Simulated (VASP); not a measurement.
Input of a VASP 6.6.1 run:

INCAR

```
SYSTEM = Y2Al3N5
PREC = Accurate
ENCUT = 520
EDIFF = 1E-6
ISMEAR = 0
SIGMA = 0.1
LREAL = .FALSE.
LASPH = .TRUE.
NELM = 100
ALGO = Normal
ISIF = 2
LWAVE = .FALSE.
LCHARG = .FALSE.
GGA = PE
NBANDS = 39
```

Contents of KPOINTS:

```
Automatic mesh
0
G
  8 8 8
  0 0 0
```

Contents of POSCAR:

```
Y2Al3N5
1.0
   -1.7273821800      1.7273821800     12.2144365100
    1.7273821800     -1.7273821800     12.2144365100
    1.7273821800      1.7273821800    -12.2144365100
Y Al N
2 3 5
Direct
    0.8000000000      0.8000000000      0.0000000000
    0.2000000000      0.2000000000      0.0000000000
    0.4000000000      0.4000000000      0.0000000000
    0.0000000000      0.0000000000      0.0000000000
    0.6000000000      0.6000000000      0.0000000000
    0.9000000000      0.9000000000      0.0000000000
    0.5000000000      0.5000000000      0.0000000000
    0.1000000000      0.1000000000      0.0000000000
    0.7000000000      0.7000000000      0.0000000000
    0.3000000000      0.3000000000      0.0000000000
```

Potentials or basis: VASP PAW PBE potentials, release 64 (Y_sv, Al, N).

Run with:

```bash
$ cat potpaw_PBE.64/Y_sv/POTCAR potpaw_PBE.64/Al/POTCAR potpaw_PBE.64/N/POTCAR > POTCAR
$ mpirun -np 1 vasp_std > vasp.out
```

(1) Estimate the band gap on the k mesh.

(2) Predict the pressure.

(3) Predict the largest force.

Results:

(1) 0.34 eV.

(2) -25.8 GPa.

(3) 1.200 eV/Å.

Caveat: the cell stands under tension; semilocal functionals underestimate gaps, and a narrow one can read as zero; forces of over 1 eV/Å act on the atoms, so gaps and moduli don't describe the material at rest.

Cost: the PBE single point behind this (10 atoms in its input) needed 42 min (wall time) on one MPI rank of Intel Xeon 6975P-C (Granite Rapids). The host was shared with other jobs, which can slow a run.
